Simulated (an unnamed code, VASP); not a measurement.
# Cs2AgBiBr6: VASP beside the unnamed code

```
CELL_PARAMETERS angstrom
0.00000 5.59369 5.59369
5.59369 0.00000 5.59369
5.59369 5.59369 0.00000
ATOMIC_POSITIONS crystal
Cs 0.25000 0.25000 0.25000
Cs 0.75000 0.75000 0.75000
Ag 0.50000 0.50000 0.50000
Bi 0.00000 0.00000 0.00000
Br 0.25391 0.74609 0.25391
Br 0.25391 0.74609 0.74609
Br 0.74609 0.25391 0.74609
Br 0.74609 0.25391 0.25391
Br 0.25391 0.25391 0.74609
Br 0.74609 0.74609 0.25391
```

Alike in both runs: functional PBEsol; k mesh 4 × 4 × 4; occupations gaussian, width 0.02 eV; no spin polarisation.

The unnamed code relaxed the structure, and its values are those at the end. VASP's run is a single point on that final structure, the one shown.

|  | VASP | unnamed code |
| --- | --- | --- |
| version | VASP 6.6.1 | unnamed code |
| potentials or method | VASP PAW PBE potentials, release 64 (Cs_sv, Ag, Bi_d, Br) | scalar-relativistic, plane waves, PAW |
| plane-wave cutoff (eV) | 520 | 420 |
| valence electrons in the cell | 86 | 94 |

The unnamed code gave:

| Property | Result |
| --- | --- |
| gap on the k mesh at the Fermi level (eV) | 1.09 |
| least direct gap on the mesh (eV) | 2.33 |
| pressure (GPa) | 0.0 |

Task: What did VASP give for the same quantities?

Result: gap on the k mesh at the Fermi level (eV): 1.10; least direct gap on the mesh (eV): 2.33; pressure (GPa): 0.0.

VASP's potentials were made for PBE, not for PBEsol. VASP's potentials hold 86 valence electrons a cell and the unnamed code's 94, so a difference there can come from the potentials and not from the codes.

Neither program's run includes spin-orbit coupling.

Time and hardware:

- unnamed code: 32 s of wall time on 2 threads of an Arm Neoverse V2, started by `dft run input.yaml --threads 2 --pin off --max-ram 5120MiB --backend cpu --events-out ev --progress --plain --runs-dir out`.

Each time is that of a single run on a host shared with other jobs, which can slow it. The unnamed code's time covers its whole relaxation, of 5 steps. The unnamed code was a development build.
